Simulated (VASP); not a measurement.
Input of a VASP 6.6.1 run:

The input POSCAR:

```
GaAs
1.0
    0.0000000000      8.6252730000      8.6252730000
    8.6252730000      0.0000000000      8.6252730000
    5.7501820000      5.7501820000      0.0000000000
Ga As
18 18
Direct
    0.0076670000     -0.0021740000      0.0019420000
   -0.0013600000     -0.0024640000      0.4947140000
   -0.0029730000      0.3347170000     -0.0026930000
   -0.0024380000      0.3342130000      0.5011310000
   -0.0050420000      0.6714000000     -0.0062250000
   -0.0008090000      0.6682500000      0.4821210000
    0.3379260000     -0.0036290000     -0.0010480000
    0.3277310000      0.0073370000      0.5028330000
    0.3294200000      0.3343010000     -0.0111690000
    0.3292070000      0.3387270000      0.5044180000
    0.3327120000      0.6629310000      0.0007680000
    0.3355030000      0.6652500000      0.5035940000
    0.6627080000     -0.0001060000     -0.0038030000
    0.6590390000     -0.0005710000      0.4986080000
    0.6684540000      0.3321610000     -0.0000560000
    0.6676470000      0.3399550000      0.5046960000
    0.6683280000      0.6732200000     -0.0069160000
    0.6689770000      0.6709890000      0.5106090000
    0.0838140000      0.0860720000      0.1181030000
    0.0805660000      0.0816530000      0.6235890000
    0.0728470000      0.4205710000      0.1230720000
    0.0835060000      0.4138650000      0.6259420000
    0.0826560000      0.7500630000      0.1260770000
    0.0825670000      0.7490510000      0.6222280000
    0.4095600000      0.0838020000      0.1163420000
    0.4162060000      0.0834640000      0.6172070000
    0.4171340000      0.4104780000      0.1249510000
    0.4145180000      0.4099480000      0.6204340000
    0.4195270000      0.7493840000      0.1221830000
    0.4151750000      0.7549490000      0.6229620000
    0.7464450000      0.0824850000      0.1281070000
    0.7490920000      0.0855920000      0.6178470000
    0.7488590000      0.4151660000      0.1217800000
    0.7524680000      0.4181600000      0.6220720000
    0.7524260000      0.7530490000      0.1259280000
    0.7540580000      0.7552350000      0.6262610000
```

File INCAR.step1:

```
ALGO = Normal ; EDIFF = 1E-5
ENCUT = 550 ; GGA = PE
GGA_COMPAT = F ; ISMEAR = -1
KPAR = 4 ; LASPH = T
LCHARG = F ; LREAL = Auto
LWAVE = T ; NBANDS = 186
NELM = 120 ; PREC = Accurate
SIGMA = 0.1
```

The input INCAR.step2:

```
ALGO = Normal ; EDIFF = 1E-6
ENCUT = 550 ; GGA_COMPAT = F
ISIF = 2 ; ISMEAR = -1
ISTART = 1 ; KPAR = 4
LASPH = T ; LCHARG = F
LMIXTAU = T ; LREAL = Auto
LWAVE = F ; METAGGA = R2SCAN
NBANDS = 186 ; NELM = 120
PREC = Accurate ; SIGMA = 0.1
```

The input KPOINTS:

```
k-points
0
Gamma
  2 2 3
```

Potentials or basis: VASP PAW PBE potentials, release 64 (Ga_d, As).

The run is started by

```console
$ cat potpaw_PBE.64/Ga_d/POTCAR potpaw_PBE.64/As/POTCAR > POTCAR
$ cp INCAR.step1 INCAR
$ mpirun -np 4 vasp_std > vasp.out
$ cp INCAR.step2 INCAR
$ mpirun -np 4 vasp_std > vasp.out
```

(1) Predict the pressure.

(2) What does it give for the largest force?

(3) What does it give for the band gap on the k mesh?

Answers

(1) -2.6 GPa.

(2) 1.754 eV/Å.

(3) 0.52 eV.

Caveat: semilocal functionals underestimate gaps, and a narrow one can read as zero; the PAW data sets were made with another functional, which shifts forces and pressure a little.

The r2SCAN single point behind this (36 atoms in its input) took 30 min of wall time on 4 MPI ranks of AMD EPYC 9R45 (Zen 5). The host was shared with other jobs, which can slow a run.
